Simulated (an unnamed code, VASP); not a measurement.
## Two plane-wave programs on HfN

```
CELL_PARAMETERS angstrom
0.00000 2.36053 2.36053
2.36053 0.00000 2.36053
2.36053 2.36053 0.00000
ATOMIC_POSITIONS crystal
Hf 0.00000 0.00000 0.00000
N 0.75000 0.75000 0.75000
```

Change from the starting cell: strain -0.030 along x and y, -0.030 along z, atoms carried along.

Alike in both runs: task single point; functional PBEsol; k mesh 22 × 22 × 22; occupations gaussian, width 0.15 eV; no spin polarisation.

|  | VASP | unnamed code |
| --- | --- | --- |
| version | VASP 6.6.1 | unnamed code |
| potentials or method | VASP PAW PBE potentials, release 64 (Hf_pv, N) | scalar-relativistic, plane waves, PAW |
| plane-wave cutoff (eV) | 520 | 420 |
| valence electrons in the cell | 15 | 31 |

The unnamed code gave:

| Property | Result |
| --- | --- |
| gap on the k mesh at the Fermi level (eV) | none |
| pressure (GPa) | 22.3 |

**Question.** What did VASP give for the same quantities?

**Answer.** gap on the k mesh at the Fermi level (eV): none; pressure (GPa): 21.8.

VASP's potentials were made for PBE, not for PBEsol. A gap of «none» marks a metal or a gap that the smearing closes. With one functional, cell and mesh, what is left measures potentials, basis and numerics. VASP's potentials hold 15 valence electrons a cell and the unnamed code's 31, so a difference there can come from the potentials and not from the codes.

Spin-orbit coupling is off throughout.

How long it took:

|  | VASP | unnamed code |
| --- | --- | --- |
| wall time | not given | 8.6 s |
| run on | 1 core | 2 threads |
| processor | Intel Xeon 6975P-C (Granite Rapids) | Intel Xeon Platinum 8259CL (Skylake/Cascade Lake) |
| launch command | `mpirun -np 1 vasp_std > vasp.out` | `dft run input.yaml --threads 2 --pin off --max-ram 5120MiB --backend cpu --events-out ev --progress --plain --runs-dir out` |

Each run was timed once on a host shared with other jobs, which can slow it. A run may also have computed things that aren't shown. The unnamed code was a development build. These times show the scale of the cost.
